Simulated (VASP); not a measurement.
Here is a VASP 6.6.1 calculation.

File INCAR:

```
SYSTEM = CoSi2
  PREC = Accurate
  ENCUT = 520
  EDIFF = 1E-6
  ISMEAR = 0
  SIGMA = 0.1
  LREAL = .False.
  LASPH = .True.
  NELM = 80
  ALGO = Normal
  ISIF = 2
  LWAVE = .False.
  LCHARG = .False.
  GGA = PS
  NBANDS = 16
  ISYM = 0
```

File KPOINTS:

```
Automatic mesh
0
Gamma
  9 9 12
  0 0 0
```

POSCAR

```
CoSi2
1.0
    3.8330525705     -0.0000036646     -0.0069755540
   -1.9165294588      3.3195263969      0.0000000000
    1.9110769514      1.1033607924      3.0191771114
Co Si
1 2
Direct
    0.0000000000      0.0000000000      0.0000000000
    0.4925864892      0.7462932446      0.7590884460
    0.5074135108      0.2537067554      0.2409115540
```

Potentials or basis: VASP PAW PBE potentials, release 64 (Co, Si).

Run with:

```sh
$ cat potpaw_PBE.64/Co/POTCAR potpaw_PBE.64/Si/POTCAR > POTCAR
$ mpirun -np 1 vasp_std > vasp.out
```

Problem. What does it give for the largest force?

Solution. 0.006 eV/Å.

Problem. Predict the band gap on the k mesh.

Solution. Zero (an odd number of electrons rules out a gap without spin polarisation).

Stress tensor (GPa, compression positive):
```
-7.05 -0.05  0.01
-0.05 -6.99  0.01
 0.01  0.01  0.00
```

Caveat: the stress differs along the axes, from -7 to -0 GPa; the PAW data sets were made with another functional, which shifts forces and pressure a little; the run has no spin polarisation. Spin polarisation is off, so any magnetic state and its effect on volume and gap are missing.

Timing: the PBEsol single point behind this (3 atoms in its input) took 8 min (wall time) on one MPI rank of Intel Xeon 8259CL. The host was shared with other jobs, which can slow a run.
